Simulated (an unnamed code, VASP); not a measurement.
## Two plane-wave programs on Sr3SiTe

```
CELL_PARAMETERS angstrom
5.94513 0.00000 0.00000
0.00000 5.94513 0.00000
0.00000 0.00000 6.14764
ATOMIC_POSITIONS crystal
Sr 0.50000 0.00000 0.93814
Sr 0.00000 0.50000 0.93814
Sr 0.00000 0.00000 0.48848
Si 0.00000 0.00000 0.00551
Te 0.50000 0.50000 0.62973
```

Alike in both runs: task relaxation of cell and atoms; functional PBE; k mesh 6 × 6 × 6; occupations gaussian, width 0.1 eV; no spin polarisation.

```csv
,VASP,unnamed code
version,VASP 6.6.1,unnamed code
potentials or method,"VASP PAW PBE potentials, release 64 (Sr_sv, Si, Te)","scalar-relativistic, plane waves, PAW"
plane-wave cutoff (eV),600,420
valence electrons in the cell,40,50
```

The unnamed code gave:

```
gap on the k mesh at the Fermi level, each at its own relaxed structure (eV)  : none
relaxed volume (Å³/atom)                                                      : 43.84
relaxed length of the cell vector where the two differ most in proportion (Å) : 6.181
```

**Question.** What did VASP give for the same quantities?

**Answer.** gap on the k mesh at the Fermi level, each at its own relaxed structure (eV): none; relaxed volume (Å³/atom): 43.94; relaxed length of the cell vector where the two differ most in proportion (Å): 6.191.

A gap of «none» marks a metal or a gap that the smearing closes. VASP's potentials hold 40 valence electrons a cell and the unnamed code's 50, so a difference there can come from the potentials and not from the codes.

Neither program's run includes spin-orbit coupling.

Cost of the runs:

|  | VASP | unnamed code |
| --- | --- | --- |
| wall time | not given | 246 s |
| run on | 1 core | 1 thread |
| processor | Intel Xeon Platinum 8488C (Sapphire Rapids) | Intel Xeon at 2.5 GHz (Skylake/Cascade Lake) |
| launch command | `mpirun -np 1 vasp_std > vasp.out` | `dft run input.yaml --threads 1 --pin off --max-ram 2560MiB --backend cpu --events-out ev --progress --plain --runs-dir out` |

Each run was timed once on a host shared with other jobs, which can slow it. The unnamed code's time covers its whole relaxation, of 5 steps. The unnamed code was a development build. These times show the scale of the cost.
